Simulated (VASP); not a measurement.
# Dy3GaS2 (P-3m1) in VASP: a series of runs

The runs below take Dy3GaS2 through relaxation of cell and atoms, with PBE.

All numbers are computed with VASP 6.6.1; they aren't measurements. Logs are shortened: lines on timing, memory, paths and dates and some standing lists are left out, and cuts for length are marked.

## (1) The cell of the first run

The structure is trigonal, space group P-3m1 (No. 164). The conventional cell has a = 4.920 Å, b = 4.920 Å, c = 7.844 Å, α = 90.00°, β = 90.00°, γ = 120.00°. Within 4.0 Å of Dy (site symmetry 3m) lie 4 S at 2.95 to 3.06 Å and 6 Dy at 3.06 to 3.64 Å and 3 Ga at 3.98 Å. Within 4.0 Å of Dy (site symmetry -3m) lie 6 Dy at 3.06 Å and 6 S at 3.43 Å and 2 Ga at 3.92 Å. Within 4.6 Å of Ga (site symmetry -3m) lie 6 S at 3.47 Å and 8 Dy at 3.92 to 3.98 Å. Within 3.9 Å of S (site symmetry 3m) lie 7 Dy at 2.95 to 3.43 Å and 3 Ga at 3.47 Å.

The cell was generated, and may not be a known phase.

## (2) Relaxation of cell and atoms, PBE

The input, INCAR:

```
SYSTEM = Dy3GaS2
  PREC = Accurate
  ENCUT = 500
  EDIFF = 1E-7
  ISMEAR = 0
  SIGMA = 0.2
  LREAL = .FALSE.
  LASPH = .TRUE.
  NELM = 200
  ALGO = Normal
  ISIF = 3
  LWAVE = .FALSE.
  LCHARG = .FALSE.
  GGA = PE
  IBRION = 2
  NSW = 36
  EDIFFG = -0.08
  GGA_COMPAT = .FALSE.
  NELMIN = 4
  LMAXMIX = 6
```

The input, KPOINTS:

```
regular mesh
0
G
  4 4 2
  0 0 0
```

The input, POSCAR:

```
Dy3GaS2
1.0
    4.9198994300      0.0000000000      0.0000000000
   -2.4599497200      4.2607578900      0.0000000000
    0.0000000000      0.0000000000      7.8438683600
Dy Ga S
3 1 2
Direct
    0.6666666700      0.3333333300      0.6446337100
    0.3333333300      0.6666666700      0.3553662900
    0.0000000000      0.0000000000      0.5000000000
    0.0000000000      0.0000000000      0.0000000000
    0.6666666700      0.3333333300      0.2545920000
    0.3333333300      0.6666666700      0.7454080000
```

Potentials or basis: VASP PAW PBE potentials, release 64 (Dy_3, Ga_d, S), 4f in core.

The run is started by

```sh
$ cat potpaw_PBE.64/Dy_3/POTCAR potpaw_PBE.64/Ga_d/POTCAR potpaw_PBE.64/S/POTCAR > POTCAR
$ mpirun -np 1 vasp_std > vasp.out
```

OUTCAR:

```text
SYSTEM = Dy3GaS2
   PREC = Accurate
   ENCUT = 500
   EDIFF = 1E-7
   ISMEAR = 0
   LREAL = .FALSE.
   LASPH = .TRUE.
   NELM = 200
   ISIF = 3
   GGA = PE
   IBRION = 2
   NSW = 36
   EDIFFG = -0.08
   NELMIN = 4

 ion  position               nearest neighbor table
   1  0.667  0.333  0.645-   6 2.95   6 2.95   6 2.95   3 3.06   3 3.06   3 3.06   5 3.06   2 3.64
                             2 3.64   2 3.64
   2  0.333  0.667  0.355-   5 2.95   5 2.95   5 2.95   3 3.06   3 3.06   3 3.06   6 3.06   1 3.64
                             1 3.64   1 3.64
   3  0.000  0.000  0.500-   1 3.06   2 3.06   1 3.06   2 3.06   1 3.06   2 3.06
   4  0.000  0.000  0.000-
   5  0.667  0.333  0.255-   2 2.95   2 2.95   2 2.95   1 3.06
   6  0.333  0.667  0.745-   1 2.95   1 2.95   1 2.95   2 3.06

  LATTYP: Found a hexagonal cell.
 ALAT       =     4.9198994300
 C/A-ratio  =     1.5943147765

  Lattice vectors:

 A1 = (   4.9198994300,   0.0000000000,   0.0000000000)
 A2 = (  -2.4599497200,   4.2607578900,   0.0000000000)
 A3 = (   0.0000000000,   0.0000000000,   7.8438683600)

Analysis of symmetry for initial positions (statically):
=====================================================================
 Subroutine PRICEL returns:
 Original cell was already a primitive cell.

 Routine SETGRP: Setting up the symmetry group for a
 hexagonal supercell.

 Subroutine GETGRP returns: Found 12 space group operations
 (whereof 12 operations were pure point group operations)
 out of a pool of 24 trial point group operations.

The static configuration has the point symmetry D_3d.

Analysis of symmetry for dynamics (positions and initial velocities):
=====================================================================
 Subroutine PRICEL returns:
 Original cell was already a primitive cell.

 Routine SETGRP: Setting up the symmetry group for a
 hexagonal supercell.

 Subroutine GETGRP returns: Found 12 space group operations
 (whereof 12 operations were pure point group operations)
 out of a pool of 24 trial point group operations.

The dynamic configuration has the point symmetry D_3d.

 Subroutine INISYM returns: Found 12 space group operations
 (whereof 12 operations are pure point group operations),
 and found     1 'primitive' translations

----------------------------------------------------------------------------------------

                                     Primitive cell

  volume of cell :     164.4271

  direct lattice vectors                    reciprocal lattice vectors
     4.919899430  0.000000000  0.000000000     0.203256187  0.117350015  0.000000000
    -2.459949720  4.260757890  0.000000000     0.000000000  0.234700029  0.000000000
     0.000000000  0.000000000  7.843868360     0.000000000  0.000000000  0.127488116

  length of vectors
     4.919899430  4.919899432  7.843868360     0.234700029  0.234700029  0.127488116

  position of ions in fractional coordinates (direct lattice)
     0.666666670  0.333333330  0.644633710
     0.333333330  0.666666670  0.355366290
     0.000000000  0.000000000  0.500000000
     0.000000000  0.000000000  0.000000000
     0.666666670  0.333333330  0.254592000
     0.333333330  0.666666670  0.745408000

  ion indices of the primitive-cell ions
   primitive index   ion index
                 1           1
                 2           2
                 3           3
                 4           4
                 5           5
                 6           6

----------------------------------------------------------------------------------------

 KPOINTS: regular mesh

Automatic generation of k-mesh.
 Grid dimensions read from file:
 generate k-points for:    4    4    2

 Generating k-lattice:

  Cartesian coordinates                     Fractional coordinates (reciprocal lattice)
     0.050814047  0.029337504  0.000000000     0.250000000  0.000000000  0.000000000
     0.000000000  0.058675007  0.000000000     0.000000000  0.250000000  0.000000000
     0.000000000  0.000000000  0.063744058     0.000000000  0.000000000  0.500000000

  Length of vectors
     0.058675007  0.058675007  0.063744058

  Shift w.r.t. Gamma in fractional coordinates (k-lattice)
     0.000000000  0.000000000  0.000000000

 Subroutine IBZKPT returns following result:
 ===========================================

 Found      8 irreducible k-points:

 Following reciprocal coordinates:
            Coordinates               Weight
  0.000000  0.000000  0.000000      1.000000
  0.250000  0.000000  0.000000      6.000000
  0.500000  0.000000  0.000000      3.000000
  0.250000  0.250000  0.000000      6.000000
  0.000000  0.000000  0.500000      1.000000
  0.250000  0.000000  0.500000      6.000000
  0.500000  0.000000  0.500000      3.000000
  0.250000  0.250000  0.500000      6.000000
   k-points           NKPTS =      8   k-points in BZ     NKDIM =      8   number of bands    NBANDS=     31
   number of dos      NEDOS =    301   number of ions     NIONS =      6
   total plane-waves  NPLWV =  77760
   dimension x,y,z NGX =    36 NGY =   36 NGZ =   60
   dimension x,y,z NGXF=    72 NGYF=   72 NGZF=  120
   ions per type =               3   1   2
   NGX,Y,Z   is equivalent  to a cutoff of  12.16, 12.16, 12.72 a.u.
   NGXF,Y,Z  is equivalent  to a cutoff of  24.33, 24.33, 25.43 a.u.
 SYSTEM =  Dy3GaS2
   PREC   = accura    normal or accurate (medium, high low for compatibility)
   ISTART =      0    job   : 0-new  1-cont  2-samecut
   ICHARG =      2    charge: 1-file 2-atom 10-const
   ISPIN  =      1    spin polarized calculation?
   LNONCOLLINEAR =      F non collinear calculations
   LSORBIT =      F    spin-orbit coupling
   LASPH  =      T    aspherical Exc in radial PAW
   ENCUT  =  500.0 eV  36.75 Ry    6.06 a.u.   8.97  8.97 14.30*2*pi/ulx,y,z
   NELM   =    200;   NELMIN=  4; NELMDL= -5     # of ELM steps
   EDIFF  = 0.1E-06   stopping-criterion for ELM
   LREAL  =      F    real-space projection
   EDIFFG = -.8E-01   stopping-criterion for IOM
   NSW    =     36    number of steps for IOM
   IBRION =      2    ionic relax: 0-MD 1-quasi-New 2-CG
   NFREE  =      1    steps in history (QN), initial steepest desc. (CG)
   ISIF   =      3    stress and relaxation
   ISYM   =      2    0-nonsym 1-usesym 2-fastsym
   POTIM  = 0.5000    time-step for ionic-motion
   TEBEG  =    0.0;   TEEND  =   0.0 temperature during run
   PSTRESS=    0.0 pullay stress
   NELECT =      52.0000    total number of electrons
   NUPDOWN=      -1.0000    fix difference up-down
   EMIN   =  10.00;   EMAX   =-10.00  energy-range for DOS
   EFERMI =   0.00;   METHOD = LEGACY
   ISMEAR =     0;   SIGMA  =   0.20  broadening in eV -4-tet -1-fermi 0-gaus
   EFERMI_NEDOS =   21; number of points for ismear=-14 and -15
   IALGO  =     38    algorithm
   IMIX   =      4    mixing-type and parameters
     AMIX     =   0.40;   BMIX     =  1.00
     AMIX_MAG =   1.60;   BMIX_MAG =  1.00
  volume/ion in A,a.u.               =      27.40       184.93
  Fermi-wavevector in a.u.,A,eV,Ry     =   1.115368  2.107740 16.926268  1.244046
  Thomas-Fermi vector in A             =   2.251972
   LORBIT       =      0    0 simple, 1 ext, 2 COOP (PROOUT), +10 PAW based schemes
   GGA     = PE    functional components
   LHFCALC =     F    Hartree Fock is set to
   AEXX    =    0.0000 exact exchange contribution
   IVDW    =     0    specifies the selected vdW correction
   LEPSILON=     F    determine dielectric tensor
   LRPA    =     F    only Hartree local field effects (RPA)
 conjugate gradient relaxation of ions
 non-spin polarized calculation
 Gauss-broadening in eV      SIGMA  =   0.20
  energy-cutoff  :      500.00
  volume of cell :      164.43
 maximum number of plane-waves:      4189
 NGX is ok and might be reduce to    36
   NGX = 17   NGY = 17   NGZ = 29

--------------------------------------- Ionic step        1  -------------------------------------------

 number of electron      52.0000001 magnetization

 Free energy of the ion-electron system (eV)
  ---------------------------------------------------
  ext. energy  EPLUGINS =         0.00000000
  ---------------------------------------------------
  free energy    TOTEN  =       -26.21335013 eV

  energy without entropy =      -26.10817520  energy(sigma->0) =      -26.16076266

------------------------ aborting loop because EDIFF is reached ----------------------------------------

  FORCE on cell =-STRESS in cart. coord.  units (eV):
  Direction    XX          YY          ZZ          XY          YZ          ZX
  --------------------------------------------------------------------------------------
  -------------------------------------------------------------------------------------
  Total        0.3402262      0.3402262     -6.7993676     -0.0000000      0.0000000      0.0000000
  in kB        3.3151636      3.3151636    -66.2530266     -0.0000000      0.0000000      0.0000000
  external PRESSURE =     -19.8742331 kB  Pullay stress =       0.0000000 kB
[... 25 lines left out ...]
  energy  without entropy=      -26.1081752023  energy(sigma->0) =      -26.16076266

--------------------------------------- Ionic step        2  -------------------------------------------

 number of electron      52.0000007 magnetization

 E-fermi :   4.1965     XC(G=0):  -9.6912

 val. band max:        4.1791313916   @ k =   0.5000   0.0000   0.5000
 cond. band min:       4.2457929452   @ k =   0.5000   0.0000   0.0000
 fundamental gap:      0.0666615535
 Fermi energy:         4.1965290074

 k-point     1 :       0.0000    0.0000    0.0000
  band No.  band energies     occupation
      1     -19.8114      2.00000
      2     -19.8114      2.00000
      3     -19.4366      2.00000
      4     -19.4282      2.00000
      5     -19.4282      2.00000
      6     -19.4079      2.00000
[... 334 lines left out ...]
  FREE ENERGIE OF THE ION-ELECTRON SYSTEM (eV)
  ---------------------------------------------------
  free  energy   TOTEN  =       -27.7901261985 eV

  energy  without entropy=      -27.6821423719  energy(sigma->0) =      -27.73613429

[... ionic steps 4 to 28 ...]

--------------------------------------- Ionic step       29  -------------------------------------------

 number of electron      51.9999998 magnetization

------------------------ aborting loop because EDIFF is reached ----------------------------------------

  FORCE on cell =-STRESS in cart. coord.  units (eV):
  Direction    XX          YY          ZZ          XY          YZ          ZX
  --------------------------------------------------------------------------------------
  -------------------------------------------------------------------------------------
  Total        0.0063535      0.0063535      0.2385960     -0.0000000     -0.0000000     -0.0000000
  in kB        0.0785328      0.0785328      2.9491925     -0.0000000     -0.0000000     -0.0000000
  external PRESSURE =       1.0354194 kB  Pullay stress =       0.0000000 kB
[... 65 lines left out ...]
  energy  without entropy=      -31.5677257695  energy(sigma->0) =      -31.59123462

--------------------------------------- Ionic step       31  -------------------------------------------

 number of electron      51.9999999 magnetization

 Free energy of the ion-electron system (eV)
  ---------------------------------------------------
  ext. energy  EPLUGINS =         0.00000000
  ---------------------------------------------------
  free energy    TOTEN  =       -31.61659318 eV

  energy without entropy =      -31.57083602  energy(sigma->0) =      -31.59371460

 E-fermi :   5.5283     XC(G=0): -10.7039

 val. band max:        5.4963005515   @ k =   0.2500   0.0000   0.0000
 cond. band min:       5.6710749455   @ k =   0.2500   0.2500   0.0000
 fundamental gap:      0.1747743940
 Fermi energy:         5.5283301051

 k-point     1 :       0.0000    0.0000    0.0000
  band No.  band energies     occupation
      1     -18.3406      2.00000
      2     -18.3406      2.00000
      3     -18.3312      2.00000
      4     -18.2748      2.00000
      5     -18.2737      2.00000
      6     -18.2737      2.00000
[... 294 lines left out ...]
  FREE ENERGIE OF THE ION-ELECTRON SYSTEM (eV)
  ---------------------------------------------------
  free  energy   TOTEN  =       -31.6165931842 eV

  energy  without entropy=      -31.5708360172  energy(sigma->0) =      -31.59371460

 reached required accuracy - stopping structural energy minimisation
```

Run time: 17 min. Hardware: 1 thread of Intel Xeon Platinum 8488C (Sapphire Rapids), shared host; peak memory 0.31 GiB.

What came out:

```
Free energy                           : -31.6166 eV
Relaxed volume                        : 21.68 Å³/atom
Relaxed cell                          : a = 5.186 Å, b = 5.186 Å, c = 5.585 Å, α = 90.00°, β = 90.00°, γ = 120.00°
Space group after relaxing (to 0.1 Å) : P-3m1 (No. 164)
Energy gained by relaxing             : 900.5 meV/atom
Ionic steps                           : 31
Pressure after relaxing               : -0.1 GPa
Largest force after relaxing          : 0.038 eV/Å
Band gap on the k mesh                : zero (bands 26 and 27 overlap by 0.42 eV)
```

Forces in eV/Å, atoms in the order of the input:
```
Dy   0.000  0.000 -0.038
Dy   0.000  0.000  0.038
Dy   0.000  0.000  0.000
Ga   0.000  0.000  0.000
S    0.000  0.000  0.018
S    0.000  0.000 -0.018
```

The path:
| step | energy change (eV) | largest force (eV/Å) | pressure (GPa) | volume (Å³) |
| --- | --- | --- | --- | --- |
| 1 | 0.0000 | 1.1582 | -1.99 | 164.43 |
| 2 | -0.6244 | 1.5451 | -1.43 | 156.29 |
| 3 | -1.5768 | 4.9330 | 7.94 | 131.30 |
| 4 | -1.6278 | 3.4862 | 3.82 | 137.68 |
| 5 | -1.6483 | 4.0993 | 5.57 | 134.62 |
| 6 | -1.8528 | 4.1393 | 5.53 | 133.82 |
| 7 | -2.3751 | 4.3620 | 5.81 | 131.29 |
| 8 | -2.9095 | 5.5146 | 9.39 | 125.57 |
| 9 | -3.4717 | 4.4809 | 7.19 | 126.34 |
| 10 | -4.4994 | 2.1313 | 3.19 | 128.61 |
| 11 | -3.4735 | 3.6509 | 7.48 | 132.89 |
| 12 | -4.6519 | 1.2523 | 2.63 | 129.65 |
| 13 | -4.6741 | 0.6740 | 2.60 | 130.18 |
| 14 | -4.8558 | 0.7256 | 0.95 | 131.08 |
| 15 | -5.0048 | 0.7432 | -1.30 | 132.61 |
| 16 | -5.0140 | 0.7337 | -1.76 | 133.01 |
| 17 | -5.0146 | 0.7300 | -1.88 | 133.12 |
| 18 | -5.0466 | 0.7021 | -1.41 | 131.97 |
| 19 | -5.1142 | 0.6112 | 0.17 | 128.53 |
| 20 | -5.1011 | 0.4643 | 4.17 | 121.79 |
| 21 | -5.1346 | 0.5234 | 1.77 | 125.57 |
| 22 | -5.1763 | 0.4679 | 1.33 | 126.18 |
| 23 | -5.2612 | 0.4809 | 0.19 | 127.99 |
| 24 | -5.2881 | 0.5156 | -1.69 | 131.66 |
| 25 | -5.2979 | 0.5212 | -1.10 | 130.41 |
| 26 | -5.3448 | 0.4369 | -0.60 | 129.82 |
| 27 | -5.3896 | 0.1993 | 1.01 | 128.21 |
| 28 | -5.3915 | 0.2038 | 0.69 | 128.50 |
| 29 | -5.3996 | 0.1330 | 0.10 | 129.62 |
| 30 | -5.4014 | 0.0851 | -0.32 | 130.48 |
| 31 | -5.4032 | 0.0384 | -0.08 | 130.08 |

Final structure:
```
Dy Ga S
1.0
     5.18577    0.00000    0.00000
    -2.59288    4.49101    0.00000
     0.00000    0.00000    5.58542
Dy Ga S
3 1 2
Direct
  0.66667 0.33333 0.85362
  0.33333 0.66667 0.14638
  0.00000 0.00000 0.50000
  0.00000 0.00000 0.00000
  0.66667 0.33333 0.36795
  0.33333 0.66667 0.63205
```

Caveat: the k points lie up to 0.56 Å⁻¹ apart in the final cell; the volume moved by over 15 % at a fixed basis, so the end points are rough; spin-orbit coupling is left out, which moves the levels of the heavy elements; the 4f electrons are frozen in the core, so they carry no moment and show no levels; the run has no spin polarisation; the relaxation stopped at a loose force limit of 0.08 eV/Å, so its end isn't a converged minimum. With open d or f shells a metallic result of PBE can be an artefact of self-interaction; +U or a hybrid may open a gap.

[end of part 1 of 2]

The gap in the log of VASP goes by the Fermi energy; the results here count the filled bands.